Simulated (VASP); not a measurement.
Set up this calculation in VASP 6.6.1, as the native input.

| Quantity | Value |
| --- | --- |
| Task | relaxation of cell and atoms |
| Functional | PBE |
| Potentials or basis | VASP PAW PBE potentials, release 64 (Ta_pv, O, F) |
| Cutoff | 600 eV |
| k mesh | 6 × 6 × 4 |
| Occupations | gaussian, width 0.1 eV |
| Spin | no spin polarisation |
| Dipole correction | no |
| Further INCAR settings | ALGO = Normal; EDIFF = 1e-06; IBRION = 2; EDIFFG = -0.04; NSW = 90; ISIF = 3 |

The structure of TaOF lies in POSCAR:

```
TaOF
1.0
    3.5019693200      0.0000000000      0.0000000000
   -1.7509846600      3.0327943900      0.0000000000
    0.0000000000      0.0000000000      3.9371075600
Ta O F
1 1 1
Direct
    0.3333333300      0.6666666700      0.5000000000
    0.6666666700      0.3333333300      0.0000000000
    0.0000000000      0.0000000000      0.5000000000
```

The cell was generated, and may not be a known phase.

The input as run:

INCAR

```
PREC = Accurate ; ENCUT = 600
EDIFF = 1E-6 ; ISMEAR = 0
SIGMA = 0.1 ; LREAL = False
LASPH = True ; NELM = 100
ALGO = Normal ; ISIF = 3
LWAVE = False ; LCHARG = False
GGA = PE ; IBRION = 2
NSW = 90 ; EDIFFG = -0.04
```

KPOINTS

```
Automatic mesh
0
Gamma
  6 6 4
```

Potentials or basis: VASP PAW PBE potentials, release 64 (Ta_pv, O, F).

Run with:

```sh
$ cat potpaw_PBE.64/Ta_pv/POTCAR potpaw_PBE.64/O/POTCAR potpaw_PBE.64/F/POTCAR > POTCAR
$ mpirun -np 1 vasp_std > vasp.out
```

Results of the run:

The relaxed volume is 10.68 Å³/atom. The relaxed cell is a = 3.660 Å, b = 3.660 Å, c = 2.762 Å, α = 90.00°, β = 90.00°, γ = 120.00°. The space group after relaxing (to 0.1 Å) is P-6m2 (No. 187). The pressure after relaxing is 0.1 GPa and the band gap on the k mesh is zero (bands 12 and 13 overlap by 0.77 eV).

Caveat: the k points lie up to 0.57 Å⁻¹ apart in the final cell, too coarse for converged energies and pressures of a metal; the volume moved by over 15 % at a fixed basis, so the end points are rough; spin-orbit coupling is left out, which moves the levels of the heavy elements.

Run time: 2.8 min on 1 thread of Intel(R) Xeon(R) Platinum 8124M CPU @ 3.00GHz (Skylake/Cascade Lake), on a shared host, peak memory 0.19 GiB.
